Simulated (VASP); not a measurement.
Runs of VASP 6.6.1 on CaSe. It takes space group Pm-3m (No. 221, cubic). The conventional cell has a = 3.635 Å, b = 3.635 Å, c = 3.635 Å, α = 90.00°, β = 90.00°, γ = 90.00°. Ca (site symmetry m-3m) has 8 Se at 3.15 Å and 6 Ca at 3.63 Å within 4.1 Å. Within 4.1 Å of Se (site symmetry m-3m) lie 8 Ca at 3.15 Å and 6 Se at 3.63 Å. 

```tsv
level	smearing	share of exact exchange	screening parameter	gap on the mesh (eV)	pressure (GPa)
HSE06	methfessel-paxton 0.5 eV	0.25	0.2079 1/Å	1.54	0.4
PBE-based screened hybrid with 30 % exact exchange	gaussian 0.01 eV	0.3	0.2078 1/Å	1.71	0.3
PBE-based screened hybrid with 15 % exact exchange	gaussian 0.01 eV	0.15	0.5 1/Å	0.96	(a)
PBE-based screened hybrid with 50 % exact exchange	gaussian 0.01 eV	0.5	0.3 1/Å	2.03	-0.1
PBE-based global hybrid with 50 % exact exchange	gaussian 0.01 eV	0.5	-	(c)	(b)
```

Alike in all rows: task single point; potentials or basis VASP PAW PBE potentials, release 64 (Ca_sv, Se); no spin polarisation; cell as given; k mesh 4 × 4 × 4; cutoff (eV) 520.

Q: Estimate the missing entries.

A: (a) 0.9; (b) -0.4; (c) 3.87.

Caveats: all runs use coarse meshes; the structure was generated, so it needn't be the stable form of CaSe; the PAW data sets were made with another functional, which shifts forces and pressure a little.

A k mesh can miss the band edges, and the runs leave out spin-orbit coupling on Se.

Cost: 5 timed runs behind this (inputs of 2 atoms) took 7.1 to 10 min of wall time each (median 7.8 min), on one MPI rank of Intel Xeon Platinum 8375C (Ice Lake). Among them: HSE06 single point, 10 min. Launch command: `mpirun -np 1 vasp_std > vasp.out`. The hosts were shared, so the times are rough.
